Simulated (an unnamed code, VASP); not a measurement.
**CsW3: VASP beside the unnamed code**

```
CELL_PARAMETERS angstrom
0.00000 3.35706 3.35706
3.35706 0.00000 3.35706
3.35706 3.35706 0.00000
ATOMIC_POSITIONS crystal
Cs 0.50000 0.50000 0.50000
W 0.25000 0.25000 0.25000
W 0.75000 0.75000 0.75000
W 0.00000 0.00000 0.00000
```

Alike in both runs: task relaxation of cell and atoms; functional PBE; k mesh 12 × 12 × 12; occupations gaussian, width 0.1 eV; no spin polarisation.

|  | VASP | unnamed code |
| --- | --- | --- |
| version | VASP 6.6.1 | unnamed code |
| potentials or method | VASP PAW PBE potentials, release 64 (Cs_sv, W_sv) | scalar-relativistic, plane waves, PAW |
| plane-wave cutoff (eV) | 600 | 420 |
| valence electrons in the cell | 51 | 51 |

|  | VASP | unnamed code | unnamed code less VASP |
| --- | --- | --- | --- |
| gap on the k mesh at the Fermi level, each at its own relaxed structure (eV) | none | none | - |
| relaxed volume (Å³/atom) | 19.16 | 18.92 | -0.239 |
| relaxed length of the cell vector where the two differ most in proportion (Å) | 4.768 | 4.748 | -0.0199 |

A gap of «none» marks a metal or a gap that the smearing closes.

Spin-orbit coupling is off throughout.

Run times:

|  | VASP | unnamed code |
| --- | --- | --- |
| wall time | not given | 21 s |
| run on | 1 core | 1 thread |
| processor | Intel Xeon Platinum 8259CL (Skylake/Cascade Lake) | Arm Neoverse V2 |
| launch command | `mpirun -np 1 vasp_std > vasp.out` | `dft run input.yaml --threads 1 --pin off --max-ram 2048MiB --backend cpu --events-out ev --progress --plain --runs-dir out` |

Each run was timed once on a shared host, so it is rough. The unnamed code's time covers its whole relaxation, of 2 steps. The unnamed code was a development build. These times show the scale of the cost.
